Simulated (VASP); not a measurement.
# AlN (I-4m2) in VASP: a series of runs, part 2 of 2

VASP 6.6.1. Earlier steps stand in the parts before.

## 3. Single point, LDA (strained cell)

The input, INCAR:

```
SYSTEM = AlN
PREC = Accurate ; ENCUT = 600
EDIFF = 1E-6 ; ISMEAR = 0
SIGMA = 0.02 ; LREAL = .FALSE.
LASPH = .TRUE. ; NELM = 120
ALGO = Normal ; ISIF = 2
LWAVE = .FALSE. ; LCHARG = .FALSE.
GGA = CA ; NBANDS = 11
GGA_COMPAT = .FALSE.
```

The input, KPOINTS:

```
regular mesh
0
G
  8 8 8
  0 0 0
```

The input, POSCAR:

```
AlN
1.0
    0.0000000000      2.1493314718      2.1944613610
    2.1493314718      0.0000000000      2.1944613610
    2.1493314718      2.1493314718      0.0000000000
Al N
1 1
Direct
    0.0000000000      0.0000000000      0.0000000000
    0.2500000000      0.2500000000      0.2500000000
```

Potentials or basis: VASP PAW LDA potentials, release 64 (Al, N).

On the command line:

```
$ cat potpaw_LDA.64/Al/POTCAR potpaw_LDA.64/N/POTCAR > POTCAR
$ mpirun -np 1 vasp_std > vasp.out
```

Run time: 29 s. Hardware: 1 thread of Intel Xeon 8481C, shared host; peak memory 0.14 GiB.

Results (log left out):

| Item | Value |
| --- | --- |
| Free energy | -16.3713 eV |
| Pressure | 2.6 GPa |
| Band gap on the k mesh | 3.17 eV (least direct gap 4.45 eV) |

Stress tensor (GPa, compression positive):
```
3.56 0.00 0.00
0.00 3.56 0.00
0.00 0.00 0.61
```

Levels at points of the mesh, in eV from the valence-band top:
```csv
k point,band 1,band 2,band 3,band 4,band 5,band 6,band 7,band 8
"(0.00, 0.00, 0.00)",-15.02,-0.09,0.00,0.00,4.45,12.57,12.57,12.59
"(0.50, 0.00, 0.00)",-12.81,-6.06,-0.61,-0.43,7.46,9.92,10.93,11.30
"(0.50, 0.50, 0.00)",-12.19,-5.21,-1.74,-1.74,3.28,8.76,13.84,15.91
"(0.50, 0.00, 0.50)",-12.09,-5.00,-1.91,-1.91,3.17,8.44,14.21,15.42
```

Caveat: the cell differs from its parent crystal (strained cell). A k mesh can miss the band edges.

## 4. Single point, LDA (strained cell)

The input, INCAR:

```
  ALGO = Normal
  EDIFF = 1E-6
  ENCUT = 600
  GGA = CA
  GGA_COMPAT = F
  ISIF = 2
  ISMEAR = 0
  LASPH = T
  LCHARG = F
  LREAL = F
  LWAVE = F
  NBANDS = 11
  NELM = 120
  PREC = Accurate
  SIGMA = 0.02
```

The input, KPOINTS:

```
k-points
0
Gamma
  8 8 8
```

The input, POSCAR:

```
AlN
1.0
    0.0000000000      2.1493314718      2.2063487359
    2.1493314718      0.0000000000      2.2063487359
    2.1493314718      2.1493314718      0.0000000000
Al N
1 1
Direct
    0.0000000000      0.0000000000      0.0000000000
    0.2500000000      0.2500000000      0.2500000000
```

Potentials or basis: VASP PAW LDA potentials, release 64 (Al, N).

On the command line:

```
$ cat potpaw_LDA.64/Al/POTCAR potpaw_LDA.64/N/POTCAR > POTCAR
$ mpirun -np 1 vasp_std > vasp.out
```

OUTCAR:

```text
EDIFF = 1E-6
   ENCUT = 600
   GGA = CA
   ISIF = 2
   ISMEAR = 0
   LASPH = T
   LREAL = F
   NELM = 120
   PREC = Accurate

 ion  position               nearest neighbor table
   1  0.000  0.000  0.000-   2 1.88   2 1.88   2 1.88   2 1.88
   2  0.250  0.250  0.250-   1 1.88   1 1.88   1 1.88   1 1.88

  LATTYP: Found a body centered tetragonal cell.
 ALAT       =     3.0396137175
 C/A-ratio  =     1.4517296874

  Lattice vectors:

[... 523 lines left out ...]

------------------------ aborting loop because EDIFF is reached ----------------------------------------

  FORCE on cell =-STRESS in cart. coord.  units (eV):
  Direction    XX          YY          ZZ          XY          YZ          ZX
  --------------------------------------------------------------------------------------
  -------------------------------------------------------------------------------------
  Total        0.3353209      0.3353209     -0.1479591      0.0000000      0.0000000      0.0000000
  in kB       26.3548291     26.3548291    -11.6289748      0.0000000      0.0000000      0.0000000
  external PRESSURE =      13.6935612 kB  Pullay stress =       0.0000000 kB

 VOLUME and BASIS-vectors are now :
 -----------------------------------------------------------------------------
  energy-cutoff  :      600.00
  volume of cell :       20.39
      direct lattice vectors                 reciprocal lattice vectors
     0.000000000  2.149331472  2.206348736    -0.232630474  0.232630474  0.226618753
     2.149331472  0.000000000  2.206348736     0.232630474 -0.232630474  0.226618753
     2.149331472  2.149331472  0.000000000     0.232630474  0.232630474 -0.226618753

 POSITION                                       TOTAL-FORCE (eV/Angst)
 -----------------------------------------------------------------------------------
      0.00000      0.00000      0.00000        -0.000000     -0.000000     -0.000000
      1.07467      1.07467      1.10317         0.000000      0.000000      0.000000
 -----------------------------------------------------------------------------------
    total drift:                               -0.000000     -0.000000      0.000008

  FREE ENERGIE OF THE ION-ELECTRON SYSTEM (eV)
  ---------------------------------------------------
  free  energy   TOTEN  =       -16.3712238934 eV

  energy  without entropy=      -16.3712238934  energy(sigma->0) =      -16.37122389
```

stdout:

```text
POSCAR found type information on POSCAR AlN
 POSCAR found :  2 types and       2 ions
 scaLAPACK will be used
 LDA part: xc-table for (Slater(with rela. corr.)+CA(PZ))
 , standard interpolation
 POSCAR, INCAR and KPOINTS ok, starting setup
 FFT: planning ... GRIDC
 FFT: planning ... GRID_SOFT
 FFT: planning ... GRID
 WAVECAR not read
 entering main loop
```

Run time: 24 s. Hardware: 1 thread of Intel Xeon 8481C, shared host; peak memory 0.14 GiB.

What came out:

| Item | Value |
| --- | --- |
| Free energy | -16.3712 eV |
| Pressure | 1.4 GPa |
| Band gap on the k mesh | 3.15 eV (least direct gap 4.39 eV) |

Levels at points of the mesh, in eV from the valence-band top:
```
           k point  band 2  band 3  band 4  band 5  band 6  band 7
(0.00, 0.00, 0.00)   -0.12    0.00    0.00    4.39   12.50   12.50
(0.50, 0.00, 0.00)   -6.04   -0.64   -0.41    7.39    9.87   10.86
(0.50, 0.50, 0.00)   -5.23   -1.71   -1.71    3.28    8.77   13.69
(0.50, 0.00, 0.50)   -4.98   -1.93   -1.92    3.15    8.37   14.15
```

Caveat: the cell differs from its parent crystal (strained cell).

## 5. The runs side by side

| task | cell | cutoff (eV) | gap on the mesh (eV) | pressure (GPa) |
| --- | --- | --- | --- | --- |
| relaxation of the atoms | atoms relaxed from a = 3.072, b = 3.072, c = 3.040 Å, angles 60.3, 60.3, 59.3°, 2 atoms | 520 | 3.17 | 2.7 |
| single point | a = 3.072, b = 3.072, c = 3.040 Å, angles 60.3, 60.3, 59.3°, 2 atoms | 600 | 3.17 | 2.6 |
| single point | a = 3.080, b = 3.080, c = 3.040 Å, angles 60.4, 60.4, 59.1°, 2 atoms | 600 | 3.15 | 1.4 |

Alike in all rows: level LDA; potentials or basis VASP PAW LDA potentials, release 64 (Al, N); no spin polarisation; k mesh 8 × 8 × 8; smearing gaussian 0.02 eV.

Absolute energies hang on the potentials; compare differences alone.
